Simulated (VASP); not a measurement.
# AlAs (sol2) (Imm2) in VASP: relaxation of the atoms with PBEsol

Aim: the relaxation of the atoms of AlAs (sol2) with PBEsol.

All numbers are computed with VASP 6.6.1; they aren't measurements. Logs are shortened: lines on timing, memory, paths and dates and some standing lists are left out, and cuts for length are marked.

## 1. The cell of the first run

It takes space group Imm2 (No. 44, orthorhombic). The conventional cell has a = 3.972 Å, b = 4.036 Å, c = 5.618 Å, α = 90.00°, β = 90.00°, γ = 90.00°. Al (site symmetry mm2) has 4 As at 2.43 to 2.46 Å within 3.2 Å. Within 3.2 Å of As (site symmetry mm2) lie 4 Al at 2.43 to 2.46 Å.

## 2. Relaxation of the atoms, PBEsol (strained cell)

Contents of INCAR:

```
ALGO = Normal
EDIFF = 1E-7
EDIFFG = -0.002
ENCUT = 450
GGA = PS
GGA_COMPAT = False
IBRION = 2
ISIF = 2
ISMEAR = 0
LASPH = True
LCHARG = False
LREAL = False
LWAVE = False
NELM = 120
NELMIN = 4
NSW = 60
PREC = Accurate
SIGMA = 0.02
```

Contents of KPOINTS:

```
k-points
0
Gamma
  8 8 8
```

Contents of POSCAR:

```
AlAs
1.0
    0.0226975895      2.8315242887      2.8088266992
    2.8315242887      0.0226975895      2.8088266992
    2.8542218782      2.8542218782      0.0000000000
Al As
1 1
Direct
    0.0000000000      0.0000000000      0.0000000000
    0.2500000000      0.2500000000      0.2500000000
```

Potentials or basis: VASP PAW PBE potentials, release 64 (Al, As).

Command:

```console
$ cat potpaw_PBE.64/Al/POTCAR potpaw_PBE.64/As/POTCAR > POTCAR
$ mpirun -np 1 vasp_std > vasp.out
```

OUTCAR:

```text
EDIFF = 1E-7
   EDIFFG = -0.002
   ENCUT = 450
   GGA = PS
   IBRION = 2
   ISIF = 2
   ISMEAR = 0
   LASPH = True
   LREAL = False
   NELM = 120
   NELMIN = 4
   NSW = 60
   PREC = Accurate

 ion  position               nearest neighbor table
   1  0.000  0.000  0.000-   2 2.43   2 2.43   2 2.46   2 2.46
   2  0.250  0.250  0.250-   1 2.43   1 2.43   1 2.46   1 2.46

  LATTYP: Found a body centered orthorhombic cell.
 ALAT       =     3.9722808124
 B/A-ratio  =     1.0161616162
 C/A-ratio  =     1.4142135624

  Lattice vectors:

 A1 = (   2.8315242887,   0.0226975895,  -2.8088266992)
 A2 = (  -2.8315242887,  -0.0226975895,  -2.8088266992)
 A3 = (   0.0226975895,   2.8315242887,   2.8088266992)

Analysis of symmetry for initial positions (statically):
=====================================================================
 Subroutine PRICEL returns:
 Original cell was already a primitive cell.

 Routine SETGRP: Setting up the symmetry group for a
 body centered orthorhombic supercell.

 Subroutine GETGRP returns: Found  4 space group operations
 (whereof  4 operations were pure point group operations)
 out of a pool of  8 trial point group operations.

The static configuration has the point symmetry C_2v.

Analysis of symmetry for dynamics (positions and initial velocities):
=====================================================================
 Subroutine PRICEL returns:
 Original cell was already a primitive cell.

 Routine SETGRP: Setting up the symmetry group for a
 body centered orthorhombic supercell.

 Subroutine GETGRP returns: Found  4 space group operations
 (whereof  4 operations were pure point group operations)
 out of a pool of  8 trial point group operations.

The dynamic configuration has the point symmetry C_2v.

 Subroutine INISYM returns: Found  4 space group operations
 (whereof  4 operations are pure point group operations),
 and found     1 'primitive' translations

----------------------------------------------------------------------------------------

                                     Primitive cell

  volume of cell :      45.0368

  direct lattice vectors                    reciprocal lattice vectors
     0.022697590  2.831524289  2.808826699    -0.178010270  0.178010270  0.178010270
     2.831524289  0.022697590  2.808826699     0.178010270 -0.178010270  0.178010270
     2.854221878  2.854221878  0.000000000     0.175179093  0.175179093 -0.178010270

  length of vectors
     3.988427310  3.988427310  4.036479290     0.308322832  0.308322832  0.305062429

  position of ions in fractional coordinates (direct lattice)
     0.000000000  0.000000000  0.000000000
     0.250000000  0.250000000  0.250000000

  ion indices of the primitive-cell ions
   primitive index   ion index
                 1           1
                 2           2

----------------------------------------------------------------------------------------

 KPOINTS: k-points

Automatic generation of k-mesh.
 Grid dimensions read from file:
 generate k-points for:    8    8    8

 Generating k-lattice:

  Cartesian coordinates                     Fractional coordinates (reciprocal lattice)
    -0.022251284  0.022251284  0.022251284     0.125000000  0.000000000  0.000000000
     0.022251284 -0.022251284  0.022251284     0.000000000  0.125000000  0.000000000
     0.021897387  0.021897387 -0.022251284    -0.000000000 -0.000000000  0.125000000

  Length of vectors
     0.038540354  0.038540354  0.038132804

  Shift w.r.t. Gamma in fractional coordinates (k-lattice)
     0.000000000  0.000000000  0.000000000

 Subroutine IBZKPT returns following result:
 ===========================================

 Found     95 irreducible k-points:

 Following reciprocal coordinates:
            Coordinates               Weight
  0.000000  0.000000  0.000000      1.000000
  0.125000 -0.000000  0.000000      4.000000
  0.250000 -0.000000  0.000000      4.000000
  0.375000 -0.000000  0.000000      4.000000
  0.500000 -0.000000  0.000000      2.000000
  0.125000  0.125000  0.000000      2.000000
[... 16 lines left out ...]
  0.125000 -0.000000  0.125000      4.000000
  0.250000 -0.000000  0.125000      8.000000
 [... further k-points ...]
   k-points           NKPTS =     95   k-points in BZ     NKDIM =     95   number of bands    NBANDS=      8
   number of dos      NEDOS =    301   number of ions     NIONS =      2
   total plane-waves  NPLWV =  21952
   dimension x,y,z NGX =    28 NGY =   28 NGZ =   28
   dimension x,y,z NGXF=    56 NGYF=   56 NGZF=   56
   ions per type =               1   1
   NGX,Y,Z   is equivalent  to a cutoff of  11.67, 11.67, 11.53 a.u.
   NGXF,Y,Z  is equivalent  to a cutoff of  23.34, 23.34, 23.06 a.u.
 SYSTEM =  unknown system
   PREC   = accura    normal or accurate (medium, high low for compatibility)
   ISTART =      0    job   : 0-new  1-cont  2-samecut
   ICHARG =      2    charge: 1-file 2-atom 10-const
   ISPIN  =      1    spin polarized calculation?
   LNONCOLLINEAR =      F non collinear calculations
   LSORBIT =      F    spin-orbit coupling
   LASPH  =      T    aspherical Exc in radial PAW
   ENCUT  =  450.0 eV  33.07 Ry    5.75 a.u.   6.90  6.90  6.98*2*pi/ulx,y,z
   NELM   =    120;   NELMIN=  4; NELMDL= -5     # of ELM steps
   EDIFF  = 0.1E-06   stopping-criterion for ELM
   LREAL  =      F    real-space projection
   EDIFFG = -.2E-02   stopping-criterion for IOM
   NSW    =     60    number of steps for IOM
   IBRION =      2    ionic relax: 0-MD 1-quasi-New 2-CG
   NFREE  =      1    steps in history (QN), initial steepest desc. (CG)
   ISIF   =      2    stress and relaxation
   ISYM   =      2    0-nonsym 1-usesym 2-fastsym
   POTIM  = 0.5000    time-step for ionic-motion
   TEBEG  =    0.0;   TEEND  =   0.0 temperature during run
   PSTRESS=    0.0 pullay stress
   NELECT =       8.0000    total number of electrons
   NUPDOWN=      -1.0000    fix difference up-down
   EMIN   =  10.00;   EMAX   =-10.00  energy-range for DOS
   EFERMI =   0.00;   METHOD = LEGACY
   ISMEAR =     0;   SIGMA  =   0.02  broadening in eV -4-tet -1-fermi 0-gaus
   EFERMI_NEDOS =   21; number of points for ismear=-14 and -15
   IALGO  =     38    algorithm
   IMIX   =      4    mixing-type and parameters
     AMIX     =   0.40;   BMIX     =  1.00
     AMIX_MAG =   1.60;   BMIX_MAG =  1.00
  volume/ion in A,a.u.               =      22.52       151.96
  Fermi-wavevector in a.u.,A,eV,Ry     =   0.920271  1.739060 11.522750  0.846898
  Thomas-Fermi vector in A             =   2.045558
   LORBIT       =      0    0 simple, 1 ext, 2 COOP (PROOUT), +10 PAW based schemes
   GGA     = PS    functional components
   LHFCALC =     F    Hartree Fock is set to
   AEXX    =    0.0000 exact exchange contribution
   IVDW    =     0    specifies the selected vdW correction
   LEPSILON=     F    determine dielectric tensor
   LRPA    =     F    only Hartree local field effects (RPA)
 conjugate gradient relaxation of ions
 non-spin polarized calculation
 Gauss-broadening in eV      SIGMA  =   0.02
  energy-cutoff  :      450.00
  volume of cell :       45.04
 maximum number of plane-waves:       988
   NGX = 13   NGY = 13   NGZ = 13

--------------------------------------- Ionic step        1  -------------------------------------------

 number of electron       7.9999999 magnetization

 Free energy of the ion-electron system (eV)
  ---------------------------------------------------
  ext. energy  EPLUGINS =         0.00000000
  ---------------------------------------------------
  free energy    TOTEN  =       -10.05806338 eV

  energy without entropy =      -10.05806338  energy(sigma->0) =      -10.05806338

------------------------ aborting loop because EDIFF is reached ----------------------------------------

  FORCE on cell =-STRESS in cart. coord.  units (eV):
  Direction    XX          YY          ZZ          XY          YZ          ZX
  --------------------------------------------------------------------------------------
  -------------------------------------------------------------------------------------
  Total        0.3444878      0.3444878      0.4595817     -0.3564849      0.0000000      0.0000000
  in kB       12.2550982     12.2550982     16.3495471    -12.6818935      0.0000000      0.0000000
  external PRESSURE =      13.6199145 kB  Pullay stress =       0.0000000 kB
[... 57 lines left out ...]
  energy  without entropy=      -10.0590522191  energy(sigma->0) =      -10.05905222

--------------------------------------- Ionic step        3  -------------------------------------------

 number of electron       7.9999999 magnetization

 Free energy of the ion-electron system (eV)
  ---------------------------------------------------
  ext. energy  EPLUGINS =         0.00000000
  ---------------------------------------------------
  free energy    TOTEN  =       -10.05905971 eV

  energy without entropy =      -10.05905971  energy(sigma->0) =      -10.05905971

 E-fermi :   4.0088     XC(G=0):  -9.2224

 val. band max:        3.9193580492   @ k =   0.0000   0.0000   0.0000
 cond. band min:       5.1272671316   @ k =   0.5000   0.5000   0.0000
 fundamental gap:      1.2079090824
 Fermi energy:         4.0088058102

 k-point     1 :       0.0000    0.0000    0.0000
  band No.  band energies     occupation
      1      -8.0647      2.00000
      2       3.7804      2.00000
      3       3.8856      2.00000
      4       3.9194      2.00000
      5       5.8860      0.00000
      6       8.0511      0.00000
      7       8.1382      0.00000
      8       8.2320      0.00000
[... 243 lines left out ...]
 k-point    24 :       0.2500   -0.0000    0.1250
  band No.  band energies     occupation
      1      -7.5125      2.00000
      2       0.9806      2.00000
      3       2.9354      2.00000
      4       3.0152      2.00000
      5       7.1490      0.00000
      6       7.9102      0.00000
      7       9.4169      0.00000
      8       9.5702      0.00000

 [... further k-points ...]
[... 5 lines left out ...]
  --------------------------------------------------------------------------------------
  -------------------------------------------------------------------------------------
  Total        0.3386103      0.3386103      0.4519399     -0.2319555      0.0000000      0.0000000
  in kB       12.0460091     12.0460091     16.0776915     -8.2517784      0.0000000      0.0000000
  external PRESSURE =      13.3899033 kB  Pullay stress =       0.0000000 kB
[... 17 lines left out ...]
  FREE ENERGIE OF THE ION-ELECTRON SYSTEM (eV)
  ---------------------------------------------------
  free  energy   TOTEN  =       -10.0590597126 eV

  energy  without entropy=      -10.0590597126  energy(sigma->0) =      -10.05905971

 reached required accuracy - stopping structural energy minimisation
```

It took 56 s on 1 thread of Intel Xeon 8259CL, shared host; peak memory 0.17 GiB.

Results:

```yaml
Free_energy: -10.0591 eV
Energy_gained_by_relaxing: 0.5 meV/atom
Ionic_steps: 3
Pressure_after_relaxing: 1.3 GPa
Band_gap_on_the_k_mesh: 1.21 eV, indirect (least direct gap 1.97 eV)
```

The path:
```tsv
step	energy change (eV)	largest force (eV/Å)	pressure (GPa)
1	0.0000	0.1374	1.36
2	-0.0010	0.0120	1.34
3	-0.0010	0.0000	1.34
```

Final structure:
```xyz
2
Lattice="0.0227 2.8315 2.8088 2.8315 0.0227 2.8088 2.8542 2.8542 0.0000" Properties=species:S:1:pos:R:3 pbc="T T T"
Al    2.8542    2.8542    0.0073
As    1.4271    1.4271    1.3972
```

Caveat: the cell differs from its parent crystal (strained cell); the PAW data sets were made with another functional, which shifts forces and pressure a little. A k mesh can miss the band edges.
